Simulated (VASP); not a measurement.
# MgC in VASP: single point with PBE

Aim: the single point of MgC with PBE.

Program: VASP 6.6.1. These are calculated values, not measurements. Logs are shortened: lines on timing, memory, paths and dates and some standing lists are left out, and cuts for length are marked.

## 1. The cell of the first run

The typed cell holds 8 atoms: a = 2.618 Å, b = 5.717 Å, c = 8.130 Å, α = 122.45°, β = 89.99°, γ = 90.00°.

## 2. Single point, PBE

File INCAR:

```
ALGO = Normal ; EDIFF = 1E-6
ENCUT = 840 ; GGA = PE
GGA_COMPAT = F ; ISIF = 2
ISMEAR = 0 ; LASPH = T
LCHARG = T ; LELF = T
LREAL = F ; LVHAR = T
LWAVE = F ; NBANDS = 38
NELM = 120 ; PREC = Accurate
SIGMA = 0.1
```

File KPOINTS:

```
k-points
0
Gamma
  8 6 4
```

File POSCAR:

```
MgC
1.0
    0.0001868429      0.0029711340      2.6184155892
    1.4836706593     -5.5209522110      0.0058073905
    5.4939137426      5.9934328699     -0.0062541740
Mg C
4 4
Direct
    0.2499652203      0.7915787813      0.0628648593
    0.2501025189      0.2915889623      0.5628853238
    0.7498959272      0.7084082673      0.4371109137
    0.7500346110      0.2084230378      0.9371400969
    0.2499181835      0.3232270885      0.2773019893
    0.2500909466      0.8232594775      0.7772791029
    0.7499099478      0.1767418183      0.2227212255
    0.7500826447      0.6767725671      0.7226964886
```

Potentials or basis: VASP PAW PBE potentials, release 64 (Mg_sv, C).

Launch:

```sh
$ cat potpaw_PBE.64/Mg_sv/POTCAR potpaw_PBE.64/C/POTCAR > POTCAR
$ mpirun -np 1 vasp_std > vasp.out
```

OUTCAR:

```text
EDIFF = 1E-6
   ENCUT = 840
   GGA = PE
   ISIF = 2
   ISMEAR = 0
   LASPH = T
   LREAL = F
   NELM = 120
   PREC = Accurate

 ion  position               nearest neighbor table
   1  0.250  0.792  0.063-
   2  0.250  0.292  0.563-
   3  0.750  0.708  0.437-
   4  0.750  0.208  0.937-
   5  0.250  0.323  0.277-   7 1.49   7 1.49
   6  0.250  0.823  0.777-   8 1.49   8 1.49
   7  0.750  0.177  0.223-   5 1.49   5 1.49
   8  0.750  0.677  0.723-   6 1.49   6 1.49

  LATTYP: Found a triclinic cell.
 ALAT       =     6.2878052212
 B/A-ratio  =     1.5669879233
 C/A-ratio  =     0.4164278615
 COS(alpha) =     0.0000239364
 COS(beta)  =     0.4163719754
 COS(gamma) =     0.6525365692

  Lattice vectors:

 A1 = (   1.4838575022,  -5.5179810770,   2.6242229797)
 A2 = (   8.4612550612,  -5.0484715521,   0.0053606070)
 A3 = (   0.0001868429,   0.0029711340,   2.6184155892)

Analysis of symmetry for initial positions (statically):
=====================================================================
 Subroutine PRICEL returns:
 Original cell was already a primitive cell.

 Routine SETGRP: Setting up the symmetry group for a
 triclinic supercell.

 Subroutine GETGRP returns: Found  1 space group operations
 (whereof  1 operations were pure point group operations)
 out of a pool of  2 trial point group operations.

The static configuration has the point symmetry C_1 .

Analysis of symmetry for dynamics (positions and initial velocities):
=====================================================================
 Subroutine PRICEL returns:
 Original cell was already a primitive cell.

 Routine SETGRP: Setting up the symmetry group for a
 triclinic supercell.

 Subroutine GETGRP returns: Found  1 space group operations
 (whereof  1 operations were pure point group operations)
 out of a pool of  2 trial point group operations.

The dynamic configuration has the point symmetry C_1 .

 Subroutine INISYM returns: Found  1 space group operations
 (whereof  1 operations are pure point group operations),
 and found     1 'primitive' translations

----------------------------------------------------------------------------------------
[... 105 lines left out ...]
   EDIFF  = 0.1E-05   stopping-criterion for ELM
   LREAL  =      F    real-space projection
   EDIFFG = 0.1E-04   stopping-criterion for IOM
   NSW    =      0    number of steps for IOM
   IBRION =     -1    ionic relax: 0-MD 1-quasi-New 2-CG
   NFREE  =      0    steps in history (QN), initial steepest desc. (CG)
   ISIF   =      2    stress and relaxation
   ISYM   =      2    0-nonsym 1-usesym 2-fastsym
   POTIM  = 0.5000    time-step for ionic-motion
   TEBEG  =    0.0;   TEEND  =   0.0 temperature during run
   PSTRESS=    0.0 pullay stress
   NELECT =      56.0000    total number of electrons
   NUPDOWN=      -1.0000    fix difference up-down
   EMIN   =  10.00;   EMAX   =-10.00  energy-range for DOS
   EFERMI =   0.00;   METHOD = LEGACY
   ISMEAR =     0;   SIGMA  =   0.10  broadening in eV -4-tet -1-fermi 0-gaus
   EFERMI_NEDOS =   21; number of points for ismear=-14 and -15
   IALGO  =     38    algorithm
   IMIX   =      4    mixing-type and parameters
     AMIX     =   0.40;   BMIX     =  1.00
     AMIX_MAG =   1.60;   BMIX_MAG =  1.00
  volume/ion in A,a.u.               =      12.84        86.64
  Fermi-wavevector in a.u.,A,eV,Ry     =   1.337440  2.527394 24.337347  1.788745
  Thomas-Fermi vector in A             =   2.465988
   LORBIT       =      0    0 simple, 1 ext, 2 COOP (PROOUT), +10 PAW based schemes
   GGA     = PE    functional components
   LHFCALC =     F    Hartree Fock is set to
   AEXX    =    0.0000 exact exchange contribution
   IVDW    =     0    specifies the selected vdW correction
   LEPSILON=     F    determine dielectric tensor
   LRPA    =     F    only Hartree local field effects (RPA)
 non-spin polarized calculation
 Gauss-broadening in eV      SIGMA  =   0.10
  energy-cutoff  :      840.00
  volume of cell :      102.70
 maximum number of plane-waves:      5728
 NGX is ok and might be reduce to    28

 number of electron      55.9999981 magnetization

 Free energy of the ion-electron system (eV)
  ---------------------------------------------------
  ext. energy  EPLUGINS =         0.00000000
  ---------------------------------------------------
  free energy    TOTEN  =       -39.20416705 eV

  energy without entropy =      -39.20142974  energy(sigma->0) =      -39.20279840

 E-fermi :   4.5691     XC(G=0): -10.0951

 val. band max:        4.5447460701   @ k =  -0.1250   0.1667   0.2500
 cond. band min:       4.6490806758   @ k =   0.1250   0.5000   0.5000
 fundamental gap:      0.1043346057
 Fermi energy:         4.5690515666

 k-point     1 :       0.0000    0.0000    0.0000
  band No.  band energies     occupation
      1     -71.4597      2.00000
      2     -71.4593      2.00000
      3     -71.4581      2.00000
      4     -71.4579      2.00000
      5     -38.2460      2.00000
      6     -38.2431      2.00000
[... 973 lines left out ...]
     37      12.0197      0.00000
     38      12.0210      0.00000

 [... further k-points ...]

------------------------ aborting loop because EDIFF is reached ----------------------------------------

  FORCE on cell =-STRESS in cart. coord.  units (eV):
  Direction    XX          YY          ZZ          XY          YZ          ZX
  --------------------------------------------------------------------------------------
  -------------------------------------------------------------------------------------
  Total       -0.0854316     -0.1135911     -0.0266915     -0.0805779     -0.0009276      0.0005679
  in kB       -1.3327200     -1.7720043     -0.4163842     -1.2570034     -0.0144703      0.0088585
  external PRESSURE =      -1.1737028 kB  Pullay stress =       0.0000000 kB

 VOLUME and BASIS-vectors are now :
 -----------------------------------------------------------------------------
  energy-cutoff  :      840.00
  volume of cell :      102.70
      direct lattice vectors                 reciprocal lattice vectors
     0.000186843  0.002971134  2.618415589    -0.000002699  0.000400999  0.381909890
     1.483670659 -5.520952211  0.005807390     0.152800472 -0.140065252  0.000148030
     5.493913743  5.993432870 -0.006254174     0.140754744  0.037825608 -0.000052965

 POSITION                                       TOTAL-FORCE (eV/Angst)
 -----------------------------------------------------------------------------------
      1.51986     -3.99275      0.65872        -0.005248      0.007827     -0.000186
      3.52511      1.76451      0.65305        -0.005401      0.007370     -0.000219
      3.45263     -1.28907      1.96492         0.005250     -0.007408      0.000227
      5.45794      4.46822      1.95925         0.005399     -0.007836      0.000195
      2.00308     -0.12179      0.65453         0.004283     -0.008634     -0.000160
      5.49180      0.11414      0.65476         0.004611     -0.007760     -0.000536
      1.48598      0.36131      1.96321        -0.004813      0.008041      0.000528
      4.97468      0.59723      1.96344        -0.004081      0.008399      0.000152
 -----------------------------------------------------------------------------------
    total drift:                               -0.000003     -0.000002     -0.000005

  FREE ENERGIE OF THE ION-ELECTRON SYSTEM (eV)
  ---------------------------------------------------
  free  energy   TOTEN  =       -39.2041670507 eV

  energy  without entropy=      -39.2014297406  energy(sigma->0) =      -39.20279840
```

stdout:

```text
POSCAR found type information on POSCAR MgC
 POSCAR found :  2 types and       8 ions
 scaLAPACK will be used
 LDA part: xc-table for (Slater+PW92), standard interpolation
 POSCAR, INCAR and KPOINTS ok, starting setup
 FFT: planning ... GRIDC
 FFT: planning ... GRID_SOFT
 FFT: planning ... GRID
 WAVECAR not read
 entering main loop
```

Run time: 11 min. Hardware: 1 thread of Intel Xeon 6975P-C (Granite Rapids), shared host; peak memory 0.74 GiB.

What came out:

```yaml
Free_energy: -39.2042 eV
Pressure: -0.1 GPa
Largest_force: 0.010 eV/Å
Band_gap_on_the_k_mesh: zero (bands 28 and 29 overlap by 0.20 eV)
```

Forces in eV/Å, atoms in the order of the input:
```
Mg  -0.005  0.008  0.000
Mg  -0.005  0.007  0.000
Mg   0.005 -0.007  0.000
Mg   0.005 -0.008  0.000
C    0.004 -0.009  0.000
C    0.005 -0.008 -0.001
C   -0.005  0.008  0.001
C   -0.004  0.008  0.000
```

The gap in the log of VASP goes by the Fermi energy; the results here count the filled bands.